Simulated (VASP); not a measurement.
# Zn15O16 (a cell with a defect) in VASP: single point with PBE

Aim: the single point of Zn15O16 (a cell with a defect) with PBE.

Program: VASP 6.6.1. These are calculated values, not measurements. Logs are shortened: lines on timing, memory, paths and dates and some standing lists are left out, and cuts for length are marked.

## Step 1: The cell of the first run

The cell holds a defect, 31 atoms: a = 6.559 Å, b = 6.559 Å, c = 10.586 Å, α = 90.00°, β = 90.00°, γ = 120.00°.

## Step 2: Single point, PBE

INCAR

```
  ALGO = Normal
  EDIFF = 1E-6
  ENCUT = 520
  GGA = PE
  GGA_COMPAT = False
  ISIF = 2
  ISMEAR = -1
  LASPH = True
  LCHARG = False
  LREAL = Auto
  LWAVE = False
  NBANDS = 159
  NELM = 120
  PREC = Accurate
  SIGMA = 0.01
```

KPOINTS

```
k-points
0
Gamma
  1 1 1
```

POSCAR

```
Zn15O16
1.0
    6.5588355000      0.0000000000      0.0000000000
   -3.2794177500      5.6801181700      0.0000000000
    0.0000000000      0.0000000000     10.5863357400
Zn O
15 16
Direct
    0.3387916910      0.1797812949      0.2534656057
    0.1639850501      0.3324538229     -0.0030962555
    0.3487098728      0.1996072909      0.7310734507
   -0.0541794047      0.3933988578      0.5276443273
    0.3163447390      0.6570044651      0.2609702798
    0.1720312969      0.8462242961     -0.0010744039
    0.3223389668      0.6677670933      0.7483394816
    0.1921826678      0.8865752171      0.4946412176
    0.8242370078      0.1506069019      0.2503509302
    0.6662662377      0.3324189644     -0.0031032456
    0.8206881039      0.1435279999      0.7598444067
    0.8385040713      0.6569456635      0.2609814262
    0.6560629134      0.8142612287      0.0084789489
    0.8432845612      0.6677339954      0.7483458105
    0.6439800893      0.7900788092      0.5007238699
    0.3441121550      0.1907064198      0.4313943098
    0.1567446344      0.3278716999      0.1842941739
    0.3389764743      0.1801624490      0.9251530691
    0.1403352214      0.3394006854      0.6892774024
    0.2949835374      0.6585451021      0.4485709802
    0.1685315786      0.8392184559      0.1867687790
    0.3283002158      0.6686885530      0.9379067738
    0.1785534112      0.8592432154      0.6859445212
    0.8027503749      0.1074683628      0.4294482162
    0.6689040662      0.3278090251      0.1843058871
    0.8229486674      0.1480497368      0.9475493926
    0.6968406339      0.3393505104      0.6893641180
    0.8614021709      0.6583815491      0.4485745698
    0.6505820924      0.8032626899      0.1969480329
    0.8382274397      0.6686607367      0.9379234934
    0.6551929010      0.8124864416      0.6889639795
```

Potentials or basis: VASP PAW PBE potentials, release 64 (Zn, O).

Run with:

```bash
cat potpaw_PBE.64/Zn/POTCAR potpaw_PBE.64/O/POTCAR > POTCAR
mpirun -np 1 vasp_gam > vasp.out
```

OUTCAR:

```text
EDIFF = 1E-6
   ENCUT = 520
   GGA = PE
   ISIF = 2
   ISMEAR = -1
   LASPH = True
   LREAL = Auto
   NELM = 120
   PREC = Accurate

 ion  position               nearest neighbor table
   1  0.339  0.180  0.253-  16 1.88  25 2.02  17 2.02  21 2.06
   2  0.164  0.332  0.997-  17 1.98  26 2.01  22 2.01  18 2.01
   3  0.349  0.200  0.731-  23 1.99  27 2.04  19 2.04  18 2.06
   4  0.946  0.393  0.528-  24 1.93  20 2.23  28 2.23  19 2.27  27 2.27   8 2.82  11 2.84
   5  0.316  0.657  0.261-  20 1.99  29 2.02  21 2.04  17 2.04
   6  0.172  0.846  0.999-  21 1.99  30 2.00  22 2.00  18 2.05
   7  0.322  0.668  0.748-  19 1.97  31 2.00  22 2.01  23 2.02
   8  0.192  0.887  0.495-  16 1.85  28 1.98  20 1.98  23 2.03   4 2.82
   9  0.824  0.151  0.250-  24 1.91  17 2.02  25 2.02  29 2.05
  10  0.666  0.332  0.997-  25 1.98  26 2.01  30 2.01  18 2.01
  11  0.821  0.144  0.760-  27 1.98  19 1.98  26 1.99  31 2.02   4 2.84
  12  0.839  0.657  0.261-  28 1.99  29 2.02  21 2.04  25 2.04
  13  0.656  0.814  0.008-  29 2.00  26 2.00  30 2.01  22 2.01
  14  0.843  0.668  0.748-  27 1.97  31 2.00  30 2.01  23 2.02
  15  0.644  0.790  0.501-  24 1.95  31 2.00  20 2.08  28 2.08
  16  0.344  0.191  0.431-   8 1.85   1 1.88
  17  0.157  0.328  0.184-   2 1.98   9 2.02   1 2.02   5 2.04
  18  0.339  0.180  0.925-   2 2.01  10 2.01   6 2.05   3 2.06
  19  0.140  0.339  0.689-   7 1.97  11 1.98   3 2.04   4 2.27
  20  0.295  0.659  0.449-   8 1.98   5 1.99  15 2.08   4 2.23
  21  0.169  0.839  0.187-   6 1.99   5 2.04  12 2.04   1 2.06
  22  0.328  0.669  0.938-   6 2.00   7 2.01   2 2.01  13 2.01
  23  0.179  0.859  0.686-   3 1.99   7 2.02  14 2.02   8 2.03
  24  0.803  0.107  0.429-   9 1.91   4 1.93  15 1.95
  25  0.669  0.328  0.184-  10 1.98   9 2.02   1 2.02  12 2.04
  26  0.823  0.148  0.948-  11 1.99  13 2.00   2 2.01  10 2.01
  27  0.697  0.339  0.689-  14 1.97  11 1.98   3 2.04   4 2.27
  28  0.861  0.658  0.449-   8 1.98  12 1.99  15 2.08   4 2.23
  29  0.651  0.803  0.197-  13 2.00   5 2.02  12 2.02   9 2.05
  30  0.838  0.669  0.938-   6 2.00  14 2.01  10 2.01  13 2.01
  31  0.655  0.812  0.689-  15 2.00  14 2.00   7 2.00  11 2.02

  LATTYP: Found a hexagonal cell.
 ALAT       =     6.5588355000
 C/A-ratio  =     1.6140572118

  Lattice vectors:

 A1 = (   6.5588355000,   0.0000000000,   0.0000000000)
 A2 = (  -3.2794177500,   5.6801181700,   0.0000000000)
 A3 = (   0.0000000000,   0.0000000000,  10.5863357400)

Analysis of symmetry for initial positions (statically):
=====================================================================
 Subroutine PRICEL returns:
 Original cell was already a primitive cell.

 Routine SETGRP: Setting up the symmetry group for a
 hexagonal supercell.

 Subroutine GETGRP returns: Found  1 space group operations
 (whereof  1 operations were pure point group operations)
 out of a pool of 24 trial point group operations.

The static configuration has the point symmetry C_1 .

Analysis of symmetry for dynamics (positions and initial velocities):
=====================================================================
 Subroutine PRICEL returns:
 Original cell was already a primitive cell.

 Routine SETGRP: Setting up the symmetry group for a
 hexagonal supercell.

 Subroutine GETGRP returns: Found  1 space group operations
 (whereof  1 operations were pure point group operations)
 out of a pool of 24 trial point group operations.

The dynamic configuration has the point symmetry C_1 .

 Subroutine INISYM returns: Found  1 space group operations
 (whereof  1 operations are pure point group operations),
 and found     1 'primitive' translations

----------------------------------------------------------------------------------------

                                     Primitive cell

  volume of cell :     394.3935

  direct lattice vectors                    reciprocal lattice vectors
     6.558835500  0.000000000  0.000000000     0.152466089  0.088026338  0.000000000
    -3.279417750  5.680118170  0.000000000     0.000000000  0.176052675  0.000000000
     0.000000000  0.000000000 10.586335740     0.000000000  0.000000000  0.094461391

  length of vectors
     6.558835500  6.558835507 10.586335740     0.176052676  0.176052675  0.094461391

  position of ions in fractional coordinates (direct lattice)
     0.338791691  0.179781295  0.253465606
     0.163985050  0.332453823  0.996903745
     0.348709873  0.199607291  0.731073451
     0.945820595  0.393398858  0.527644327
     0.316344739  0.657004465  0.260970280
     0.172031297  0.846224296  0.998925596
[... 23 lines left out ...]
     0.838227440  0.668660737  0.937923493
     0.655192901  0.812486442  0.688963980

  ion indices of the primitive-cell ions
   primitive index   ion index
                 1           1
                 2           2
                 3           3
                 4           4
                 5           5
                 6           6
[... 23 lines left out ...]
                30          30
                31          31

----------------------------------------------------------------------------------------

 KPOINTS: k-points

Automatic generation of k-mesh.
 Grid dimensions read from file:
 generate k-points for:    1    1    1

 Generating k-lattice:

  Cartesian coordinates                     Fractional coordinates (reciprocal lattice)
     0.152466089  0.088026338  0.000000000     1.000000000  0.000000000  0.000000000
     0.000000000  0.176052675  0.000000000     0.000000000  1.000000000  0.000000000
     0.000000000  0.000000000  0.094461391     0.000000000  0.000000000  1.000000000

  Length of vectors
     0.176052676  0.176052675  0.094461391

  Shift w.r.t. Gamma in fractional coordinates (k-lattice)
     0.000000000  0.000000000  0.000000000

 Subroutine IBZKPT returns following result:
 ===========================================

 Found      1 irreducible k-points:

 Following reciprocal coordinates:
            Coordinates               Weight
  0.000000  0.000000  0.000000      1.000000
   k-points           NKPTS =      1   k-points in BZ     NKDIM =      1   number of bands    NBANDS=    159
   number of dos      NEDOS =    301   number of ions     NIONS =     31
   total plane-waves  NPLWV = 200000
   dimension x,y,z NGX =    50 NGY =   50 NGZ =   80
   dimension x,y,z NGXF=   100 NGYF=  100 NGZF=  160
   ions per type =              15  16
   NGX,Y,Z   is equivalent  to a cutoff of  12.67, 12.67, 12.56 a.u.
   NGXF,Y,Z  is equivalent  to a cutoff of  25.35, 25.35, 25.13 a.u.
 SYSTEM =  unknown system
   PREC   = accura    normal or accurate (medium, high low for compatibility)
   ISTART =      0    job   : 0-new  1-cont  2-samecut
   ICHARG =      2    charge: 1-file 2-atom 10-const
   ISPIN  =      1    spin polarized calculation?
   LNONCOLLINEAR =      F non collinear calculations
   LSORBIT =      F    spin-orbit coupling
   LASPH  =      T    aspherical Exc in radial PAW
   ENCUT  =  520.0 eV  38.22 Ry    6.18 a.u.  12.20 12.20 19.68*2*pi/ulx,y,z
   NELM   =    120;   NELMIN=  2; NELMDL= -5     # of ELM steps
   EDIFF  = 0.1E-05   stopping-criterion for ELM
   LREAL  =      T    real-space projection
   EDIFFG = 0.1E-04   stopping-criterion for IOM
   NSW    =      0    number of steps for IOM
   IBRION =     -1    ionic relax: 0-MD 1-quasi-New 2-CG
   NFREE  =      0    steps in history (QN), initial steepest desc. (CG)
   ISIF   =      2    stress and relaxation
   ISYM   =      2    0-nonsym 1-usesym 2-fastsym
   POTIM  = 0.5000    time-step for ionic-motion
   TEBEG  =    0.0;   TEEND  =   0.0 temperature during run
   PSTRESS=    0.0 pullay stress
   NELECT =     276.0000    total number of electrons
   NUPDOWN=      -1.0000    fix difference up-down
   EMIN   =  10.00;   EMAX   =-10.00  energy-range for DOS
   EFERMI =   0.00;   METHOD = LEGACY
   ISMEAR =    -1;   SIGMA  =   0.01  broadening in eV -4-tet -1-fermi 0-gaus
   EFERMI_NEDOS =   21; number of points for ismear=-14 and -15
   IALGO  =     38    algorithm
   IMIX   =      4    mixing-type and parameters
     AMIX     =   0.40;   BMIX     =  1.00
     AMIX_MAG =   1.60;   BMIX_MAG =  1.00
  volume/ion in A,a.u.               =      12.72        85.85
  Fermi-wavevector in a.u.,A,eV,Ry     =   1.453454  2.746630 28.742692  2.112528
  Thomas-Fermi vector in A             =   2.570719
   LORBIT       =      0    0 simple, 1 ext, 2 COOP (PROOUT), +10 PAW based schemes
   GGA     = PE    functional components
   LHFCALC =     F    Hartree Fock is set to
   AEXX    =    0.0000 exact exchange contribution
   IVDW    =     0    specifies the selected vdW correction
   LEPSILON=     F    determine dielectric tensor
   LRPA    =     F    only Hartree local field effects (RPA)
 non-spin polarized calculation
  energy-cutoff  :      520.00
  volume of cell :      394.39
 maximum number of plane-waves:      5306
 NGX is ok and might be reduce to    50
   NGX = 25   NGY = 25   NGZ = 39

 number of electron     275.9999992 magnetization

 Free energy of the ion-electron system (eV)
  ---------------------------------------------------
  ext. energy  EPLUGINS =         0.00000000
  ---------------------------------------------------
  free energy    TOTEN  =      -129.90008271 eV

  energy without entropy =     -129.88171772  energy(sigma->0) =     -129.89090022

 E-fermi :   0.6798     XC(G=0): -10.4517

 val. band max:        0.6640846073   @ k =   0.0000   0.0000   0.0000
 cond. band min:       0.6955219673   @ k =   0.0000   0.0000   0.0000
 fundamental gap:      0.0314373600
 Fermi energy:         0.6798042617

 k-point     1 :       0.0000    0.0000    0.0000
  band No.  band energies     occupation
      1     -17.0281      2.00000
      2     -16.7117      2.00000
      3     -16.6208      2.00000
      4     -16.4519      2.00000
      5     -16.4404      2.00000
      6     -16.3883      2.00000
[... 142 lines left out ...]
    149       6.4753      0.00000
    150       6.5672      0.00000
 [bands above 150 left out]

------------------------ aborting loop because EDIFF is reached ----------------------------------------

  FORCE on cell =-STRESS in cart. coord.  units (eV):
  Direction    XX          YY          ZZ          XY          YZ          ZX
  --------------------------------------------------------------------------------------
  -------------------------------------------------------------------------------------
  Total       -4.0449710      4.0163627     -6.7620131     -0.0012871      1.6237802     -0.0025736
  in kB      -16.4322192     16.3160013    -27.4698834     -0.0052288      6.5964164     -0.0104550
  external PRESSURE =      -9.1953671 kB  Pullay stress =       0.0000000 kB

 VOLUME and BASIS-vectors are now :
 -----------------------------------------------------------------------------
  energy-cutoff  :      520.00
  volume of cell :      394.39
      direct lattice vectors                 reciprocal lattice vectors
     6.558835500  0.000000000  0.000000000     0.152466089  0.088026338  0.000000000
    -3.279417750  5.680118170  0.000000000     0.000000000  0.176052675  0.000000000
     0.000000000  0.000000000 10.586335740     0.000000000  0.000000000  0.094461391

 POSITION                                       TOTAL-FORCE (eV/Angst)
 -----------------------------------------------------------------------------------
      1.63250      1.02118      2.68327        -0.000740     -0.002863     -0.035657
     -0.01470      1.88838     10.55356         0.004262      0.003178     -0.007408
      1.63254      1.13379      7.73939         0.000980      0.021817     -0.016489
      4.91336      2.23455      5.58582         0.001506      0.013734      0.036280
     -0.07974      3.73186      2.76272        -0.003497     -0.006628     -0.000876
     -1.64680      4.80665     10.57496         0.000870      0.015908     -0.003401
[... 23 lines left out ...]
      3.30498      3.79807      9.92917         0.000626      0.002190     -0.006886
      1.63282      4.61502      7.29360        -0.001294      0.009972     -0.001509
 -----------------------------------------------------------------------------------
    total drift:                               -0.006441      0.001438      0.005546

  FREE ENERGIE OF THE ION-ELECTRON SYSTEM (eV)
  ---------------------------------------------------
  free  energy   TOTEN  =      -129.9000827094 eV

  energy  without entropy=     -129.8817177212  energy(sigma->0) =     -129.89090022
```

Wall time 4.4 min (1 thread of Intel Xeon 8481C, shared host); peak memory 0.45 GiB.

What came out:

* Free energy: -129.9001 eV
* Pressure: -0.9 GPa
* Largest force: 0.125 eV/Å

Forces in eV/Å, atoms in the order of the input:
```
Zn  -0.001 -0.003 -0.036
Zn   0.004  0.003 -0.007
Zn   0.001  0.022 -0.016
Zn   0.002  0.014  0.036
Zn  -0.003 -0.007 -0.001
Zn   0.001  0.016 -0.003
Zn  -0.005  0.014  0.001
Zn   0.000 -0.028  0.042
Zn   0.000  0.003 -0.045
Zn  -0.002  0.003 -0.007
Zn  -0.001 -0.039  0.013
Zn   0.002 -0.007 -0.001
Zn   0.000 -0.012  0.000
Zn   0.007  0.013  0.000
Zn   0.002 -0.043  0.001
O   -0.001  0.113  0.054
O    0.001  0.002  0.004
O   -0.002 -0.006 -0.015
O    0.018 -0.004 -0.029
O    0.026 -0.027  0.016
O    0.000  0.009  0.003
O    0.000  0.001 -0.004
O    0.001 -0.013 -0.009
O    0.002 -0.005 -0.002
O   -0.002  0.004  0.004
O   -0.001  0.000  0.017
O   -0.019 -0.004 -0.032
O   -0.029 -0.028  0.018
O    0.000 -0.004  0.005
O    0.001  0.002 -0.007
O   -0.001  0.010 -0.002
```

Stress tensor (GPa, compression positive):
```
-1.64  0.00  0.00
 0.00  1.63  0.66
 0.00  0.66 -2.75
```

Caveat: the k points lie up to 1.11 Å⁻¹ apart, too coarse for converged energies, forces and pressures.
